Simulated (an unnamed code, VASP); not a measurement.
# Two plane-wave programs on SnP5

Contents of INCAR:

```
SYSTEM = SnP5
ALGO = Normal
EDIFF = 1E-6
ENCUT = 500
GGA = PE
GGA_COMPAT = .FALSE.
ISIF = 2
ISMEAR = 0
LASPH = .TRUE.
LCHARG = .FALSE.
LREAL = .FALSE.
LWAVE = .FALSE.
NBANDS = 28
NELM = 120
PREC = Accurate
SIGMA = 0.1
```

Contents of KPOINTS:

```
k-points
0
G
  6 6 2
  0 0 0
```

POSCAR

```
SnP5
1.0
    4.3955997000      0.0000000000      0.0000000000
   -2.1977998500      3.8067010100      0.0000000000
    0.0000000000      0.0000000000      7.7916781700
Sn P
1 5
Direct
    0.0000000000      0.0000000000      0.5000000000
    0.5000000000      0.0000000000      0.0000000000
    0.0000000000      0.5000000000      0.0000000000
    0.5000000000      0.5000000000      0.0000000000
    0.0000000000      0.0000000000      0.2013078800
    0.0000000000      0.0000000000      0.7986921200
```

Input for the unnamed code:

```yaml
crystal:
  lattice:
    - [4.3955997, 0.0, 0.0]
    - [-2.19779985, 3.80670101, 0.0]
    - [0.0, 0.0, 7.79167817]
  atoms:
    - { symbol: Sn, position: [0.0, 0.0, 0.5] }
    - { symbol: P, position: [0.5, 0.0, 0.0] }
    - { symbol: P, position: [0.0, 0.5, 0.0] }
    - { symbol: P, position: [0.5, 0.5, 0.0] }
    - { symbol: P, position: [0.0, 0.0, 0.20130788] }
    - { symbol: P, position: [0.0, 0.0, 0.79869212] }
basis:
  ecutwfc: 420
kpoints:
  mp_grid: { grid: [6, 6, 2] }
hamiltonian:
  xc: pbe
scf:
  occupations: { method: gaussian, width: 0.1 }
  lower_state_search: "off"
output:
  forces: true
  stress: true
  eigenvalues: true
```

Alike in both runs: task single point; functional PBE; k mesh 6 × 6 × 2; occupations gaussian, width 0.1 eV; no spin polarisation.

|  | VASP | unnamed code |
| --- | --- | --- |
| version | VASP 6.6.1 | unnamed code |
| potentials or method | VASP PAW PBE potentials, release 64 (Sn_d, P) | scalar-relativistic, plane waves, PAW |
| plane-wave cutoff (eV) | 500 | 420 |
| valence electrons in the cell | 39 | 39 |

|  | VASP | unnamed code | unnamed code less VASP |
| --- | --- | --- | --- |
| gap on the k mesh at the Fermi level (eV) | none | none | - |
| pressure (GPa) | 12.9 | 13.2 | +0.29 |
| traceless stress, the component that is largest in VASP (GPa) | -0.52 | -0.51 | +0.019 |
| rms of the force components (eV/Å) | 0.277 | 0.289 | +0.0119 |

Atom by atom the forces differ by 0.012 eV/Å (rms over components). A gap of «none» marks a metal or a gap that the smearing closes. The functional is the same, so the differences come from potentials, cutoffs and numerics.

The k mesh is coarse, so the values compare programs but aren't converged.

Cost of the runs:

|  | unnamed code | VASP |
| --- | --- | --- |
| wall time | 7.2 s | not given |
| run on | 1 thread | 1 core |
| processor | Intel Xeon at 2.5 GHz (Skylake/Cascade Lake) | Intel Xeon Platinum 8259CL (Skylake/Cascade Lake) |
| launch command | `dft run input.yaml --threads 1 --pin off --max-ram 2560MiB --backend cpu --events-out ev --progress --plain --runs-dir out` | `mpirun -np 1 vasp_std > vasp.out` |

Each run was timed once on a host shared with other jobs, which can slow it. A time includes anything else that the run computed. The unnamed code was a development build.
